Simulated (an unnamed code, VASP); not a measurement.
# PtS2 in VASP and in the unnamed code

```
Pt S
1.0
     3.54320    0.00000    0.00000
    -1.77160    3.06850    0.00000
     0.00000    0.00000    5.03880
Pt S
1 2
Cartesian
  0.0000 0.0000 0.0000
  1.7716 1.0228 3.8950
  0.0000 2.0457 1.1438
```

Alike in both runs: functional PBE; k mesh 9 × 9 × 5; occupations fermi-dirac, width 0.05 eV; no spin polarisation; Hubbard terms Pt d U = 8.0 eV.

|  | VASP | unnamed code |
| --- | --- | --- |
| version | VASP 6.6.1 | unnamed code |
| potentials or method | VASP PAW PBE potentials, release 64 (Pt, S) | unnamed-code PAW |
| plane-wave cutoff (eV) | 520 | 420 |
| valence electrons in the cell | 22 | 30 |
| task | single point | band structure |

```csv
,VASP,unnamed code,unnamed code less VASP
gap on the k mesh at the Fermi level (eV),0.70,0.81,+0.117
least direct gap on the mesh (eV),0.90,0.97,+0.065
pressure (GPa),2.8,12.8,+9.94
"traceless stress, the component that is largest in VASP (GPa)",2.43,-1.33,-3.759
rms of the force components (eV/Å),0.241,0.687,+0.4453
```

The programs project onto different local orbitals, so the same U acts differently, and such runs can settle in different states. Atom by atom the forces differ by 0.445 eV/Å (rms over components). VASP's potentials hold 22 valence electrons a cell and the unnamed code's 30, so a difference there can come from the potentials and not from the codes.

Spin-orbit coupling is off throughout.

How long it took:

|  | VASP | unnamed code |
| --- | --- | --- |
| wall time | not given | 5.3 s |
| run on | 1 core | 2 threads |
| processor | Intel Xeon 6975P-C (Granite Rapids) | Arm Neoverse V1 |
| launch command | `mpirun -np 1 vasp_std > vasp.out` | `dft run input.yaml --threads 2 --pin off --max-ram 5632MiB --backend cpu --events-out ev --progress --plain --runs-dir out` |

Each run was timed once on a host shared with other jobs, which can slow it. A time includes anything else that the run computed. The unnamed code was a development build.
